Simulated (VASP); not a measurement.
Wanted: the native input for a VASP 6.6.1 run.

| Quantity | Value |
| --- | --- |
| Task | single point |
| Functional | LDA |
| Potentials or basis | VASP PAW LDA potentials, release 64 (Nb_sv, H) |
| Cutoff | 500 eV |
| k mesh | 10 × 10 × 10 |
| Occupations | fermi-dirac, width 0.1 eV |
| Spin | no spin polarisation |
| Dipole correction | no |
| Further INCAR settings | ALGO = Normal; EDIFF = 1e-06; NBANDS = 14 |

The structure of NbH2 lies in POSCAR:

```
NbH2
1.0
    0.0000000000      2.2815000000      2.2815000000
    2.2815000000      0.0000000000      2.2815000000
    2.2815000000      2.2815000000      0.0000000000
Nb H
1 2
Direct
    0.0000000000      0.0000000000      0.0000000000
    0.2500000000      0.2500000000      0.2500000000
    0.7500000000      0.7500000000      0.7500000000
```

The input as run:

INCAR

```
PREC = Accurate
ENCUT = 500
EDIFF = 1E-6
ISMEAR = -1
SIGMA = 0.1
LREAL = False
LASPH = True
NELM = 120
ALGO = Normal
ISIF = 2
LWAVE = False
LCHARG = True
LELF = True
LVHAR = True
NBANDS = 14
GGA_COMPAT = False
```

KPOINTS

```
regular mesh
0
Gamma
  10 10 10
```

Potentials or basis: VASP PAW LDA potentials, release 64 (Nb_sv, H).

Run with:

```console
$ cat potpaw_LDA.64/Nb_sv/POTCAR potpaw_LDA.64/H/POTCAR > POTCAR
$ mpirun -np 1 vasp_std > vasp.out
```

It gave:

* Pressure: -8.4 GPa
* Band gap on the k mesh: zero (an odd number of electrons rules out a gap without spin polarisation)

Caveat: the cell stands under tension; an odd number of electrons without spin polarisation forces a metal; a magnetic or distorted state may lie lower.

It took 11 s on 1 thread of Intel Xeon 8481C (shared host), peak memory 0.13 GiB.
